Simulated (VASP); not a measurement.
# Se (Cmce) in VASP: a series of runs

The runs below take Se through single point, relaxation of cell and atoms, with PBEsol.

All numbers are computed with VASP 6.6.1; they aren't measurements. Logs are shortened: lines on timing, memory, paths and dates and some standing lists are left out, and cuts for length are marked.

### Step 1. The cell of the first run

Symmetry: Cmce, No. 64, orthorhombic system. The conventional cell has a = 6.287 Å, b = 4.155 Å, c = 8.475 Å, α = 90.00°, β = 90.00°, γ = 90.00°. Se (site symmetry m) has 3 Se at 2.34 to 3.07 Å within 3.1 Å.

### Step 2. Single point, PBEsol

The input, INCAR:

```
PREC = Accurate ; ENCUT = 520
EDIFF = 1E-6 ; ISMEAR = 0
SIGMA = 0.1 ; LREAL = False
LASPH = True ; NELM = 100
ALGO = Normal ; ISIF = 2
LWAVE = False ; LCHARG = True
GGA = PS ; LELF = True
LVHAR = True ; NBANDS = 20
```

The input, KPOINTS:

```
Automatic mesh
0
Gamma
  6 6 2
```

The input, POSCAR:

```
Se
1.0
    3.1434027195     -2.0775487305      0.0000000000
    3.1434027195      2.0775487305      0.0000000000
    0.0000000000      0.0000000000      8.4748390342
Se
4
Direct
    0.8500000000      0.1500000000      0.1170000000
    0.6500000000      0.3500000000      0.6170000000
    0.1500000000      0.8500000000      0.8830000000
    0.3500000000      0.6500000000      0.3830000000
```

Potentials or basis: VASP PAW PBE potentials, release 64 (Se).

Command:

```sh
$ cat potpaw_PBE.64/Se/POTCAR > POTCAR
$ mpirun -np 1 vasp_std > vasp.out
```

OUTCAR:

```text
PREC = Accurate
   ENCUT = 520
   EDIFF = 1E-6
   ISMEAR = 0
   LREAL = False
   LASPH = True
   NELM = 100
   ISIF = 2
   GGA = PS

 ion  position               nearest neighbor table
   1  0.850  0.150  0.117-   3 2.34
   2  0.650  0.350  0.617-   4 2.34
   3  0.150  0.850  0.883-   1 2.34
   4  0.350  0.650  0.383-   2 2.34

  LATTYP: Found a base centered orthorhombic cell.
 ALAT       =     4.1550974610
 B/A-ratio  =     1.5130344109
 C/A-ratio  =     2.0396246090

  Lattice vectors:

 A1 = (  -3.1434027195,  -2.0775487305,   0.0000000000)
 A2 = (   3.1434027195,  -2.0775487305,   0.0000000000)
 A3 = (   0.0000000000,   0.0000000000,   8.4748390342)

Analysis of symmetry for initial positions (statically):
=====================================================================
 Subroutine PRICEL returns:
 Original cell was already a primitive cell.

 Routine SETGRP: Setting up the symmetry group for a
 base centered orthorhombic supercell.

 Subroutine GETGRP returns: Found  8 space group operations
 (whereof  4 operations were pure point group operations)
 out of a pool of  8 trial point group operations.

The static configuration has the point symmetry C_2h.
 The point group associated with its full space group is D_2h.

Analysis of symmetry for dynamics (positions and initial velocities):
=====================================================================
 Subroutine PRICEL returns:
 Original cell was already a primitive cell.

 Routine SETGRP: Setting up the symmetry group for a
 base centered orthorhombic supercell.

 Subroutine GETGRP returns: Found  8 space group operations
 (whereof  4 operations were pure point group operations)
 out of a pool of  8 trial point group operations.

The dynamic configuration has the point symmetry C_2h.
 The point group associated with its full space group is D_2h.

 Subroutine INISYM returns: Found  8 space group operations
 (whereof  4 operations are pure point group operations),
 and found     1 'primitive' translations

----------------------------------------------------------------------------------------

                                     Primitive cell

  volume of cell :     110.6911

  direct lattice vectors                    reciprocal lattice vectors
     3.143402720 -2.077548731  0.000000000     0.159063297 -0.240668242  0.000000000
     3.143402720  2.077548731  0.000000000     0.159063297  0.240668242  0.000000000
     0.000000000  0.000000000  8.474839034     0.000000000  0.000000000  0.117996341

  length of vectors
     3.767915788  3.767915788  8.474839034     0.288482816  0.288482816  0.117996341

  position of ions in fractional coordinates (direct lattice)
     0.850000000  0.150000000  0.117000000
     0.650000000  0.350000000  0.617000000
     0.150000000  0.850000000  0.883000000
     0.350000000  0.650000000  0.383000000

  ion indices of the primitive-cell ions
   primitive index   ion index
                 1           1
                 2           2
                 3           3
                 4           4

----------------------------------------------------------------------------------------

 KPOINTS: Automatic mesh

Automatic generation of k-mesh.
 Grid dimensions read from file:
 generate k-points for:    6    6    2

 Generating k-lattice:

  Cartesian coordinates                     Fractional coordinates (reciprocal lattice)
     0.026510549 -0.040111374  0.000000000     0.166666667 -0.000000000  0.000000000
     0.026510549  0.040111374  0.000000000    -0.000000000  0.166666667  0.000000000
     0.000000000  0.000000000  0.058998171     0.000000000  0.000000000  0.500000000

  Length of vectors
     0.048080469  0.048080469  0.058998171

  Shift w.r.t. Gamma in fractional coordinates (k-lattice)
     0.000000000  0.000000000  0.000000000

 Subroutine IBZKPT returns following result:
 ===========================================

 Found     26 irreducible k-points:

 Following reciprocal coordinates:
            Coordinates               Weight
  0.000000  0.000000  0.000000      1.000000
  0.166667 -0.000000  0.000000      4.000000
  0.333333 -0.000000  0.000000      4.000000
  0.500000 -0.000000  0.000000      2.000000
  0.166667  0.166667  0.000000      2.000000
  0.333333  0.166667  0.000000      4.000000
[... 16 lines left out ...]
  0.333333  0.333333  0.500000      2.000000
  0.500000  0.333333  0.500000      4.000000
 [... further k-points ...]
   k-points           NKPTS =     26   k-points in BZ     NKDIM =     26   number of bands    NBANDS=     20
   number of dos      NEDOS =    301   number of ions     NIONS =      4
   total plane-waves  NPLWV =  50176
   dimension x,y,z NGX =    28 NGY =   28 NGZ =   64
   dimension x,y,z NGXF=    56 NGYF=   56 NGZF=  128
   ions per type =               4
   NGX,Y,Z   is equivalent  to a cutoff of  12.35, 12.35, 12.55 a.u.
   NGXF,Y,Z  is equivalent  to a cutoff of  24.71, 24.71, 25.11 a.u.
 SYSTEM =  unknown system
   PREC   = accura    normal or accurate (medium, high low for compatibility)
   ISTART =      0    job   : 0-new  1-cont  2-samecut
   ICHARG =      2    charge: 1-file 2-atom 10-const
   ISPIN  =      1    spin polarized calculation?
   LNONCOLLINEAR =      F non collinear calculations
   LSORBIT =      F    spin-orbit coupling
   LASPH  =      T    aspherical Exc in radial PAW
   ENCUT  =  520.0 eV  38.22 Ry    6.18 a.u.   7.01  7.01 15.76*2*pi/ulx,y,z
   NELM   =    100;   NELMIN=  2; NELMDL= -5     # of ELM steps
   EDIFF  = 0.1E-05   stopping-criterion for ELM
   LREAL  =      F    real-space projection
   EDIFFG = 0.1E-04   stopping-criterion for IOM
   NSW    =      0    number of steps for IOM
   IBRION =     -1    ionic relax: 0-MD 1-quasi-New 2-CG
   NFREE  =      0    steps in history (QN), initial steepest desc. (CG)
   ISIF   =      2    stress and relaxation
   ISYM   =      2    0-nonsym 1-usesym 2-fastsym
   POTIM  = 0.5000    time-step for ionic-motion
   TEBEG  =    0.0;   TEEND  =   0.0 temperature during run
   PSTRESS=    0.0 pullay stress
   NELECT =      24.0000    total number of electrons
   NUPDOWN=      -1.0000    fix difference up-down
   EMIN   =  10.00;   EMAX   =-10.00  energy-range for DOS
   EFERMI =   0.00;   METHOD = LEGACY
   ISMEAR =     0;   SIGMA  =   0.10  broadening in eV -4-tet -1-fermi 0-gaus
   EFERMI_NEDOS =   21; number of points for ismear=-14 and -15
   IALGO  =     38    algorithm
   IMIX   =      4    mixing-type and parameters
     AMIX     =   0.40;   BMIX     =  1.00
     AMIX_MAG =   1.60;   BMIX_MAG =  1.00
  volume/ion in A,a.u.               =      27.67       186.75
  Fermi-wavevector in a.u.,A,eV,Ry     =   0.983500  1.858545 13.160537  0.967272
  Thomas-Fermi vector in A             =   2.114663
   LORBIT       =      0    0 simple, 1 ext, 2 COOP (PROOUT), +10 PAW based schemes
   GGA     = PS    functional components
   LHFCALC =     F    Hartree Fock is set to
   AEXX    =    0.0000 exact exchange contribution
   IVDW    =     0    specifies the selected vdW correction
   LEPSILON=     F    determine dielectric tensor
   LRPA    =     F    only Hartree local field effects (RPA)
 non-spin polarized calculation
 Gauss-broadening in eV      SIGMA  =   0.10
  energy-cutoff  :      520.00
  volume of cell :      110.69
 maximum number of plane-waves:      3008
   NGX = 15   NGY = 15   NGZ = 31

 number of electron      23.9999996 magnetization

 Free energy of the ion-electron system (eV)
  ---------------------------------------------------
  ext. energy  EPLUGINS =         0.00000000
  ---------------------------------------------------
  free energy    TOTEN  =       -13.44743841 eV

  energy without entropy =      -13.42816335  energy(sigma->0) =      -13.43780088

 E-fermi :   1.9792     XC(G=0):  -9.1775

 val. band max:        1.9723966698   @ k =  -0.3333   0.1667   0.5000
 cond. band min:       2.0272001472   @ k =   0.5000   0.1667   0.0000
 fundamental gap:      0.0548034775
 Fermi energy:         1.9791791639

 k-point     1 :       0.0000    0.0000    0.0000
  band No.  band energies     occupation
      1     -12.6812      2.00000
      2     -11.8046      2.00000
      3     -10.0593      2.00000
      4      -8.0665      2.00000
      5      -2.7230      2.00000
      6      -0.4897      2.00000
[... 12 lines left out ...]
     19       8.3737      0.00000
     20       9.8933      0.00000

 k-point     2 :       0.1667   -0.0000    0.0000
  band No.  band energies     occupation
      1     -12.5134      2.00000
      2     -11.7171      2.00000
      3      -9.9137      2.00000
      4      -8.2033      2.00000
      5      -2.7160      2.00000
      6      -0.9549      2.00000
[... 12 lines left out ...]
     19       8.9643      0.00000
     20      10.0469      0.00000

 k-point     3 :       0.3333   -0.0000    0.0000
  band No.  band energies     occupation
      1     -12.0886      2.00000
      2     -11.5732      2.00000
      3      -9.5441      2.00000
      4      -8.5955      2.00000
      5      -2.9596      2.00000
      6      -2.2907      2.00000
[... 12 lines left out ...]
     19      10.1386      0.00000
     20      10.6792      0.00000

 k-point     4 :       0.5000   -0.0000    0.0000
  band No.  band energies     occupation
      1     -11.6701      2.00000
      2     -11.6701      2.00000
      3      -9.0871      2.00000
      4      -9.0871      2.00000
      5      -3.0524      2.00000
      6      -3.0524      2.00000
[... 12 lines left out ...]
     19      10.7831      0.00000
     20      10.7831      0.00000

 k-point     5 :       0.1667    0.1667    0.0000
  band No.  band energies     occupation
      1     -12.5164      2.00000
      2     -11.6777      2.00000
      3      -9.9050      2.00000
      4      -8.0413      2.00000
      5      -2.6077      2.00000
      6      -0.6856      2.00000
[... 12 lines left out ...]
     19       9.7719      0.00000
     20      10.4056      0.00000
[... 353 lines left out ...]
      6      -2.2966      2.00000
[... 12 lines left out ...]
     19      10.8830      0.00000
     20      10.8830      0.00000

 k-point    22 :      -0.1667    0.1667    0.5000
  band No.  band energies     occupation
      1     -11.9652      2.00000
      2     -11.9652      2.00000
      3      -9.0707      2.00000
      4      -9.0707      2.00000
      5      -2.3339      2.00000
      6      -2.3339      2.00000
[... 12 lines left out ...]
     19      10.2245      0.00000
     20      10.2245      0.00000

 k-point    23 :       0.3333    0.3333    0.5000
  band No.  band energies     occupation
      1     -11.8539      2.00000
      2     -11.8539      2.00000
      3      -8.7417      2.00000
      4      -8.7417      2.00000
      5      -1.8728      2.00000
      6      -1.8728      2.00000
[... 12 lines left out ...]
     19      10.6442      0.00000
     20      10.6442      0.00000

 k-point    24 :       0.5000    0.3333    0.5000
  band No.  band energies     occupation
      1     -11.6694      2.00000
      2     -11.6694      2.00000
      3      -8.7520      2.00000
      4      -8.7520      2.00000
      5      -2.1146      2.00000
      6      -2.1146      2.00000
[... 12 lines left out ...]
     19      10.2115      0.00000
     20      10.2115      0.00000

 [... further k-points ...]
[... 5 lines left out ...]
  --------------------------------------------------------------------------------------
  -------------------------------------------------------------------------------------
  Total       -1.4953113     -4.0429506     -6.1972446      0.0000000      0.0000000      0.0000000
  in kB      -21.6436002    -58.5189226    -89.7008419      0.0000000      0.0000000      0.0000000
  external PRESSURE =     -56.6211216 kB  Pullay stress =       0.0000000 kB

 VOLUME and BASIS-vectors are now :
 -----------------------------------------------------------------------------
  energy-cutoff  :      520.00
  volume of cell :      110.69
      direct lattice vectors                 reciprocal lattice vectors
     3.143402720 -2.077548731  0.000000000     0.159063297 -0.240668242  0.000000000
     3.143402720  2.077548731  0.000000000     0.159063297  0.240668242  0.000000000
     0.000000000  0.000000000  8.474839034     0.000000000  0.000000000  0.117996341

 POSITION                                       TOTAL-FORCE (eV/Angst)
 -----------------------------------------------------------------------------------
      3.14340     -1.45428      0.99156         0.000000     -0.542228     -0.500051
      3.14340     -0.62326      5.22898         0.000000      0.542228     -0.500051
      3.14340      1.45428      7.48328         0.000000      0.542228      0.500051
      3.14340      0.62326      3.24586         0.000000     -0.542228      0.500051
 -----------------------------------------------------------------------------------
    total drift:                               -0.000000     -0.000000     -0.000000

  FREE ENERGIE OF THE ION-ELECTRON SYSTEM (eV)
  ---------------------------------------------------
  free  energy   TOTEN  =       -13.4474384054 eV

  energy  without entropy=      -13.4281633531  energy(sigma->0) =      -13.43780088
```

Run time: 35 s. Hardware: 1 thread of Intel Xeon Platinum 8259CL at 2.50GHz (Skylake/Cascade Lake), shared host; peak memory 0.22 GiB.

What came out:

| Property | Result |
| --- | --- |
| Free energy | -13.4474 eV |
| Pressure | -5.7 GPa |
| Largest force | 0.738 eV/Å |
| Band gap on the k mesh | zero (bands 12 and 13 overlap by 1.34 eV) |

Forces in eV/Å, atoms in the order of the input:
```
Se   0.000 -0.542 -0.500
Se   0.000  0.542 -0.500
Se   0.000  0.542  0.500
Se   0.000 -0.542  0.500
```

Caveat: the k points lie up to 0.37 Å⁻¹ apart, too coarse for converged energies and pressures of a metal; this functional lacks dispersion, which holds the molecules together, so the pressure and a relaxed volume are unreliable; the PAW data sets were made with another functional, which shifts forces and pressure a little.

[end of part 1 of 2]

The gap in the log of VASP goes by the Fermi energy; the results here count the filled bands.